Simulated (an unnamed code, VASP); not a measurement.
**One calculation of KI, two programs**

```
K I
1.0
     0.00000    3.96589    3.96589
     3.96589    0.00000    3.96589
     3.96589    3.96589    0.00000
K I
1 1
Direct
  0.00000 0.00000 0.00000
  0.25000 0.25000 0.25000
```

Alike in both runs: task single point; functional r2SCAN50; k mesh 4 × 4 × 4; no spin polarisation.

|  | VASP | unnamed code |
| --- | --- | --- |
| version | VASP 6.6.1 | unnamed code |
| potentials or method | VASP PAW PBE potentials, release 64 (K_sv, I) | plane waves |
| plane-wave cutoff (eV) | 520 | 500 |
| occupations | gaussian, width 0.01 eV | fixed |
| valence electrons in the cell | 16 | 26 |

The unnamed code gave:

| Item | Value |
| --- | --- |
| gap on the k mesh at the Fermi level (eV) | 7.23 |
| pressure (GPa) | -0.1 |

Task: What did VASP give for the same quantities?

Result: gap on the k mesh at the Fermi level (eV): 7.25; pressure (GPa): -0.1.

VASP's potentials were made for PBE, not for r2SCAN50. VASP's potentials hold 16 valence electrons a cell and the unnamed code's 26, so a difference there can come from the potentials and not from the codes. The unnamed code's warnings: stress exchange threshold loose, stress scf threshold loose.

Spin-orbit coupling is off throughout.

How long it took:

|  | VASP | unnamed code |
| --- | --- | --- |
| wall time | not given | 20 s |
| run on | 1 core | 4 threads |
| processor | Intel Xeon Platinum 8259CL (Skylake/Cascade Lake) | Arm Neoverse V2 |
| launch command | `mpirun -np 1 vasp_std > vasp.out` | `dft run input.yaml --threads 4 --pin off --max-ram 3686MiB --backend cpu --events-out ev --progress --plain --runs-dir out` |

Each time is that of a single run on a shared host, so it is rough. A time includes anything else that the run computed. The unnamed code was a development build.
